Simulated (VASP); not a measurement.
# AcC (P4_2/mmc) in VASP: a series of runs

Runs on AcC. Level: PBEsol. Tasks: relaxation of shape and atoms at fixed volume, single point.

Everything below comes from runs of VASP 6.6.1. Logs are shortened: lines on timing, memory, paths and dates and some standing lists are left out, and cuts for length are marked.

## 1. The cell of the first run

The structure is tetragonal, space group P4_2/mmc (No. 131). The conventional cell has a = 3.952 Å, b = 3.952 Å, c = 6.771 Å, α = 90.00°, β = 90.00°, γ = 90.00°. Ac (site symmetry mmm) has 4 C at 2.60 Å within 3.4 Å. C (site symmetry -4m2) has 4 Ac at 2.60 Å and 2 C at 3.39 Å within 3.4 Å.

## 2. Relaxation of shape and atoms at fixed volume, PBEsol

INCAR reads:

```
PREC = Accurate
ENCUT = 600
EDIFF = 1E-7
ISMEAR = 0
SIGMA = 0.05
LREAL = False
LASPH = True
NELM = 100
ALGO = Normal
ISIF = 4
LWAVE = False
LCHARG = False
GGA = PS
IBRION = 2
NSW = 60
EDIFFG = -0.01
```

KPOINTS reads:

```
regular mesh
0
Gamma
  8 8 6
```

POSCAR reads:

```
AcC
1.0
    3.9522291277      0.0000000000      0.0000000000
    0.0000000000      3.9522291277      0.0000000000
    0.0000000000      0.0000000000      6.7710431875
Ac C
2 2
Direct
    0.0000000000      0.5000000000      0.0000000000
    0.5000000000      0.0000000000      0.5000000000
    0.0000000000      0.0000000000      0.2500000000
    0.0000000000      0.0000000000      0.7500000000
```

Potentials or basis: VASP PAW PBE potentials, release 64 (Ac, C).

Run with:

```
> cat potpaw_PBE.64/Ac/POTCAR potpaw_PBE.64/C/POTCAR > POTCAR
> mpirun -np 1 vasp_std > vasp.out
```

OUTCAR:

```text
PREC = Accurate
   ENCUT = 600
   EDIFF = 1E-7
   ISMEAR = 0
   LREAL = False
   LASPH = True
   NELM = 100
   ISIF = 4
   GGA = PS
   IBRION = 2
   NSW = 60
   EDIFFG = -0.01

 ion  position               nearest neighbor table
   1  0.000  0.500  0.000-   3 2.60   4 2.60   3 2.60   4 2.60
   2  0.500  0.000  0.500-   3 2.60   4 2.60   3 2.60   4 2.60
   3  0.000  0.000  0.250-   1 2.60   2 2.60   1 2.60   2 2.60
   4  0.000  0.000  0.750-   1 2.60   2 2.60   1 2.60   2 2.60

  LATTYP: Found a simple tetragonal cell.
 ALAT       =     3.9522291277
 C/A-ratio  =     1.7132213161

  Lattice vectors:

 A1 = (   3.9522291277,   0.0000000000,   0.0000000000)
 A2 = (   0.0000000000,   3.9522291277,   0.0000000000)
 A3 = (   0.0000000000,   0.0000000000,   6.7710431875)

Analysis of symmetry for initial positions (statically):
=====================================================================
 Subroutine PRICEL returns:
 Original cell was already a primitive cell.

 Routine SETGRP: Setting up the symmetry group for a
 simple tetragonal supercell.

 Subroutine GETGRP returns: Found 16 space group operations
 (whereof  8 operations were pure point group operations)
 out of a pool of 16 trial point group operations.

The static configuration has the point symmetry D_2h.
 The point group associated with its full space group is D_4h.

Analysis of symmetry for dynamics (positions and initial velocities):
=====================================================================
 Subroutine PRICEL returns:
 Original cell was already a primitive cell.

 Routine SETGRP: Setting up the symmetry group for a
 simple tetragonal supercell.

 Subroutine GETGRP returns: Found 16 space group operations
 (whereof  8 operations were pure point group operations)
 out of a pool of 16 trial point group operations.

The dynamic configuration has the point symmetry D_2h.
 The point group associated with its full space group is D_4h.

 Subroutine INISYM returns: Found 16 space group operations
 (whereof  8 operations are pure point group operations),
 and found     1 'primitive' translations

----------------------------------------------------------------------------------------

                                     Primitive cell

  volume of cell :     105.7645

  direct lattice vectors                    reciprocal lattice vectors
     3.952229128  0.000000000  0.000000000     0.253021768  0.000000000  0.000000000
     0.000000000  3.952229128  0.000000000     0.000000000  0.253021768  0.000000000
     0.000000000  0.000000000  6.771043188     0.000000000  0.000000000  0.147687730

  length of vectors
     3.952229128  3.952229128  6.771043188     0.253021768  0.253021768  0.147687730

  position of ions in fractional coordinates (direct lattice)
     0.000000000  0.500000000  0.000000000
     0.500000000  0.000000000  0.500000000
     0.000000000  0.000000000  0.250000000
     0.000000000  0.000000000  0.750000000

  ion indices of the primitive-cell ions
   primitive index   ion index
                 1           1
                 2           2
                 3           3
                 4           4

----------------------------------------------------------------------------------------

 KPOINTS: regular mesh

Automatic generation of k-mesh.
 Grid dimensions read from file:
 generate k-points for:    8    8    6

 Generating k-lattice:

  Cartesian coordinates                     Fractional coordinates (reciprocal lattice)
     0.031627721  0.000000000  0.000000000     0.125000000  0.000000000  0.000000000
     0.000000000  0.031627721  0.000000000     0.000000000  0.125000000  0.000000000
     0.000000000  0.000000000  0.024614622     0.000000000  0.000000000  0.166666667

  Length of vectors
     0.031627721  0.031627721  0.024614622

  Shift w.r.t. Gamma in fractional coordinates (k-lattice)
     0.000000000  0.000000000  0.000000000

 Subroutine IBZKPT returns following result:
 ===========================================

 Found     60 irreducible k-points:

 Following reciprocal coordinates:
            Coordinates               Weight
  0.000000  0.000000  0.000000      1.000000
  0.125000  0.000000  0.000000      4.000000
  0.250000  0.000000  0.000000      4.000000
  0.375000  0.000000  0.000000      4.000000
  0.500000  0.000000  0.000000      2.000000
  0.125000  0.125000  0.000000      4.000000
[... 16 lines left out ...]
  0.375000  0.125000  0.166667     16.000000
  0.500000  0.125000  0.166667      8.000000
 [... further k-points ...]
   k-points           NKPTS =     60   k-points in BZ     NKDIM =     60   number of bands    NBANDS=     19
   number of dos      NEDOS =    301   number of ions     NIONS =      4
   total plane-waves  NPLWV =  55296
   dimension x,y,z NGX =    32 NGY =   32 NGZ =   54
   dimension x,y,z NGXF=    64 NGYF=   64 NGZF=  108
   ions per type =               2   2
   NGX,Y,Z   is equivalent  to a cutoff of  13.46, 13.46, 13.26 a.u.
   NGXF,Y,Z  is equivalent  to a cutoff of  26.92, 26.92, 26.52 a.u.
 SYSTEM =  unknown system
   PREC   = accura    normal or accurate (medium, high low for compatibility)
   ISTART =      0    job   : 0-new  1-cont  2-samecut
   ICHARG =      2    charge: 1-file 2-atom 10-const
   ISPIN  =      1    spin polarized calculation?
   LNONCOLLINEAR =      F non collinear calculations
   LSORBIT =      F    spin-orbit coupling
   LASPH  =      T    aspherical Exc in radial PAW
   ENCUT  =  600.0 eV  44.10 Ry    6.64 a.u.   7.89  7.89 13.52*2*pi/ulx,y,z
   NELM   =    100;   NELMIN=  2; NELMDL= -5     # of ELM steps
   EDIFF  = 0.1E-06   stopping-criterion for ELM
   LREAL  =      F    real-space projection
   EDIFFG = -.1E-01   stopping-criterion for IOM
   NSW    =     60    number of steps for IOM
   IBRION =      2    ionic relax: 0-MD 1-quasi-New 2-CG
   NFREE  =      1    steps in history (QN), initial steepest desc. (CG)
   ISIF   =      4    stress and relaxation
   ISYM   =      2    0-nonsym 1-usesym 2-fastsym
   POTIM  = 0.5000    time-step for ionic-motion
   TEBEG  =    0.0;   TEEND  =   0.0 temperature during run
   PSTRESS=    0.0 pullay stress
   NELECT =      30.0000    total number of electrons
   NUPDOWN=      -1.0000    fix difference up-down
   EMIN   =  10.00;   EMAX   =-10.00  energy-range for DOS
[... 5 lines left out ...]
     AMIX     =   0.40;   BMIX     =  1.00
     AMIX_MAG =   1.60;   BMIX_MAG =  1.00
  volume/ion in A,a.u.               =      26.44       178.43
  Fermi-wavevector in a.u.,A,eV,Ry     =   1.075644  2.032673 15.742083  1.157010
  Thomas-Fermi vector in A             =   2.211506
   LORBIT       =      0    0 simple, 1 ext, 2 COOP (PROOUT), +10 PAW based schemes
   GGA     = PS    functional components
   LHFCALC =     F    Hartree Fock is set to
   AEXX    =    0.0000 exact exchange contribution
   IVDW    =     0    specifies the selected vdW correction
   LEPSILON=     F    determine dielectric tensor
   LRPA    =     F    only Hartree local field effects (RPA)
 conjugate gradient relaxation of ions
 non-spin polarized calculation
 Gauss-broadening in eV      SIGMA  =   0.05
  energy-cutoff  :      600.00
  volume of cell :      105.76
 maximum number of plane-waves:      3556
 NGX is ok and might be reduce to    32
   NGX = 15   NGY = 15   NGZ = 27

--------------------------------------- Ionic step        1  -------------------------------------------

 number of electron      29.9999998 magnetization

 Free energy of the ion-electron system (eV)
  ---------------------------------------------------
  ext. energy  EPLUGINS =         0.00000000
  ---------------------------------------------------
  free energy    TOTEN  =       -24.12981718 eV

  energy without entropy =      -24.12384486  energy(sigma->0) =      -24.12683102

------------------------ aborting loop because EDIFF is reached ----------------------------------------

  FORCE on cell =-STRESS in cart. coord.  units (eV):
  Direction    XX          YY          ZZ          XY          YZ          ZX
  --------------------------------------------------------------------------------------
  -------------------------------------------------------------------------------------
  Total        0.0227055      0.0227055     -0.1138510     -0.0000000      0.0000000      0.0000000
  in kB        0.3439548      0.3439548     -1.7246757     -0.0000000      0.0000000      0.0000000
  external PRESSURE =      -0.3455887 kB  Pullay stress =       0.0000000 kB
[... 61 lines left out ...]
  energy  without entropy=      -24.1239714892  energy(sigma->0) =      -24.12695182

--------------------------------------- Ionic step        3  -------------------------------------------

 number of electron      29.9999997 magnetization

 Free energy of the ion-electron system (eV)
  ---------------------------------------------------
  ext. energy  EPLUGINS =         0.00000000
  ---------------------------------------------------
  free energy    TOTEN  =       -24.13000169 eV

  energy without entropy =      -24.12406036  energy(sigma->0) =      -24.12703103

 E-fermi :   4.8932     XC(G=0):  -9.6820

 val. band max:        4.8910835926   @ k =   0.3750   0.0000   0.1667
 cond. band min:       4.8987569027   @ k =   0.5000   0.0000   0.1667
 fundamental gap:      0.0076733101
 Fermi energy:         4.8932413429

 k-point     1 :       0.0000    0.0000    0.0000
  band No.  band energies     occupation
      1     -29.2369      2.00000
      2     -29.1899      2.00000
      3     -10.1010      2.00000
      4      -8.9913      2.00000
      5      -8.9913      2.00000
      6      -8.8045      2.00000
[... 11 lines left out ...]
     18       5.2955      0.00000
     19       7.6153      0.00000
[... 489 lines left out ...]
      3     -10.1301      2.00000
      4      -9.7466      2.00000
      5      -9.3013      2.00000
      6      -9.0914      2.00000
[... 11 lines left out ...]
     18       7.2372      0.00000
     19       8.1144      0.00000

 [... further k-points ...]

------------------------ aborting loop because EDIFF is reached ----------------------------------------

  FORCE on cell =-STRESS in cart. coord.  units (eV):
  Direction    XX          YY          ZZ          XY          YZ          ZX
  --------------------------------------------------------------------------------------
  -------------------------------------------------------------------------------------
  Total        0.0259672      0.0259672      0.0172594      0.0000000      0.0000000      0.0000000
  in kB        0.3933648      0.3933648      0.2614551      0.0000000      0.0000000      0.0000000
  external PRESSURE =       0.3493949 kB  Pullay stress =       0.0000000 kB
[... 19 lines left out ...]
  FREE ENERGIE OF THE ION-ELECTRON SYSTEM (eV)
  ---------------------------------------------------
  free  energy   TOTEN  =       -24.1300016937 eV

  energy  without entropy=      -24.1240603572  energy(sigma->0) =      -24.12703103

 reached required accuracy - stopping structural energy minimisation
```

It took 2.2 min on 1 thread of Intel Xeon 6975P-C (Granite Rapids), shared host; peak memory 0.34 GiB.

What came out:

| Item | Value |
| --- | --- |
| Free energy | -24.1300 eV |
| Energy gained by relaxing | 0.0 meV/atom |
| Ionic steps | 3 |
| Pressure after relaxing | 0.0 GPa |
| Band gap on the k mesh | zero (bands 15 and 16 overlap by 0.87 eV) |

Step by step:
```
step  energy change (eV)  largest force (eV/Å)  pressure (GPa)  volume (Å³)
   1              0.0000                0.0000           -0.03       105.76
   2             -0.0001                0.0000           -0.01       105.76
   3             -0.0002                0.0000            0.03       105.76
```

Final structure:
```
CELL_PARAMETERS angstrom
3.95767 0.00000 0.00000
0.00000 3.95767 0.00000
0.00000 0.00000 6.75245
ATOMIC_POSITIONS crystal
Ac 0.00000 0.50000 0.00000
Ac 0.50000 0.00000 0.50000
C 0.00000 0.00000 0.25000
C 0.00000 0.00000 0.75000
```

Caveat: the PAW data sets were made with another functional, which shifts forces and pressure a little; spin-orbit coupling is left out, which moves the levels of the heavy elements.

## 3. Single point, PBEsol

INCAR reads:

```
SYSTEM = AcC
PREC = Accurate
ENCUT = 520
EDIFF = 1E-6
ISMEAR = 0
SIGMA = 0.05
LREAL = .False.
LASPH = .True.
NELM = 100
ALGO = Normal
ISIF = 2
LWAVE = .False.
LCHARG = .False.
GGA = PS
NBANDS = 23
```

KPOINTS reads:

```
regular mesh
0
Gamma
  8 8 6
  0 0 0
```

POSCAR reads:

```
AcC
1.0
    3.9587292205      0.0000000000      0.0000000000
    0.0000000000      3.9587292205      0.0000000000
    0.0000000000      0.0000000000      6.7517253513
Ac C
2 2
Direct
    0.0000000000      0.5000000000      0.0000000000
    0.5000000000      0.0000000000      0.5000000000
    0.0000000000      0.0000000000      0.2500000000
    0.0000000000      0.0000000000      0.7500000000
```

Potentials or basis: VASP PAW PBE potentials, release 64 (Ac, C).

Run with:

```
> cat potpaw_PBE.64/Ac/POTCAR potpaw_PBE.64/C/POTCAR > POTCAR
> mpirun -np 1 vasp_std > vasp.out
```

Run time: 73 s. Hardware: 1 thread of Intel Xeon 6975P-C (Granite Rapids), shared host; peak memory 0.3 GiB.

Results (log left out):

```yaml
Free_energy: -24.1298 eV
Pressure: 0.0 GPa
Band_gap_on_the_k_mesh: zero (bands 15 and 16 overlap by 0.87 eV)
```

Levels at points of the mesh, in eV from the Fermi level:
```
           k point  band 12  band 13  band 14  band 15  band 16  band 17  band 18  band 19
(0.00, 0.00, 0.00)    -1.51    -1.51    -1.33     0.05     0.25     0.40     0.40     2.72
(0.50, 0.00, 0.00)    -1.19    -1.17    -0.74    -0.21    -0.18     0.26     2.77     3.09
(0.50, 0.50, 0.00)    -2.73    -0.80    -0.06     0.27     0.27     0.86     3.01     3.01
(0.00, 0.00, 0.50)    -1.80    -1.29    -1.29    -0.47    -0.47     0.12     0.12     2.79
(0.50, 0.00, 0.50)    -2.16    -1.54    -0.12     0.30     0.47     0.47     3.00     3.59
(0.50, 0.50, 0.50)    -1.63    -1.51    -1.51     0.25     0.25     1.21     1.21     3.62
```

Caveat: the PAW data sets were made with another functional, which shifts forces and pressure a little; spin-orbit coupling is left out, which moves the levels of the heavy elements.
